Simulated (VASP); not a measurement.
Pt:

```
CELL_PARAMETERS angstrom
2.81580 0.00000 0.00000
-1.40790 2.43855 0.00000
0.00000 0.00000 4.56159
ATOMIC_POSITIONS crystal
Pt 0.23333 0.61667 0.17500
Pt 0.76667 0.38333 0.82500
```

This cell differs from its parent crystal: shortest bond scaled by 0.7.

Base run:

```yaml
Program: VASP 6.6.1
Functional: PBE
Potentials_or_basis: VASP PAW PBE potentials, release 64 (Pt)
Cutoff: 520 eV
k_mesh: 12 × 12 × 7
Occupations: fermi-dirac, width 0.05 eV
Spin: no spin polarisation
```

Its results: band gap on the k mesh zero (bands 10 and 11 overlap by 1.16 eV); pressure 101.7 GPa; largest force 24.013 eV/Å.

Q: The run is repeated on the same cell with these changes: further incar settings from ALGO = Normal; EDIFF = 1e-07; NBANDS = 17 to ALGO = Normal; EDIFF = 1e-06; NBANDS = 17; dispersion from none to D3(BJ). What comes out?

A: Band gap on the k mesh zero (bands 10 and 11 overlap by 1.16 eV); pressure 93.7 GPa; largest force 24.036 eV/Å.

Caveats: spin-orbit coupling is left out, which moves the levels of the heavy elements; forces of over 1 eV/Å act on the atoms, so gaps and moduli don't describe the material at rest; the stress differs along the axes, from 52 to 162 GPa (at least some runs); three body term missing (at least some runs); the stress differs along the axes, from 45 to 154 GPa (at least some runs).

Wall times with 2 atoms in the input: PBE+D3(BJ) single point, 68 s; PBE single point, 75 s. They ran on one MPI rank of AMD EPYC 9R45 (Zen 5). Launch command: `mpirun -np 1 vasp_std > vasp.out`. The times give a sense of scale, and aren't a controlled comparison. The hosts were shared, so the times are rough.
